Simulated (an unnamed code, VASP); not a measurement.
C in VASP and in the unnamed code

```
C
1.0
     2.46466    0.00000    0.00000
    -1.23233    2.13446    0.00000
     0.00000    0.00000    3.57197
C
2
Direct
  0.33333 0.66667 0.99124
  0.66667 0.33333 0.00876
```

Change from the starting cell: mode 4 frozen in at -0.031 Å and mode 5 at +0.000 Å (largest displacements).

Alike in both runs: task single point; functional PBE; dispersion D3(BJ); k mesh 21 × 21 × 12; occupations gaussian, width 0.15 eV; no spin polarisation.

|  | VASP | unnamed code |
| --- | --- | --- |
| version | VASP 6.6.1 | unnamed code |
| potentials or method | VASP PAW PBE potentials, release 64 (C) | scalar-relativistic, plane waves, PAW |
| plane-wave cutoff (eV) | 520 | 520 |
| valence electrons in the cell | 8 | 8 |

|  | VASP | unnamed code | unnamed code less VASP |
| --- | --- | --- | --- |
| gap on the k mesh at the Fermi level (eV) | none | none | - |
| pressure (GPa) | 0.2 | -0.2 | -0.43 |
| traceless stress, the component that is largest in VASP (GPa) | -0.85 | -0.35 | +0.500 |
| rms of the force components (eV/Å) | 0.605 | 0.607 | +0.0022 |

Atom by atom the forces differ by 0.002 eV/Å (rms over components). A gap of «none» marks a metal or a gap that the smearing closes.

Time and hardware:

|  | VASP | unnamed code |
| --- | --- | --- |
| wall time | not given | 13 s |
| run on | 1 core | 1 thread |
| processor | Intel Xeon Platinum 8259CL (Skylake/Cascade Lake) | Arm Neoverse N1 |
| launch command | `mpirun -np 1 vasp_std > vasp.out` | `dft run input.yaml --threads 1 --pin off --max-ram 2048MiB --backend cpu --events-out ev --progress --plain --runs-dir out` |

Each time is that of a single run on a host shared with other jobs, which can slow it. A time includes anything else that the run computed. The unnamed code was a development build. These times show the scale of the cost.
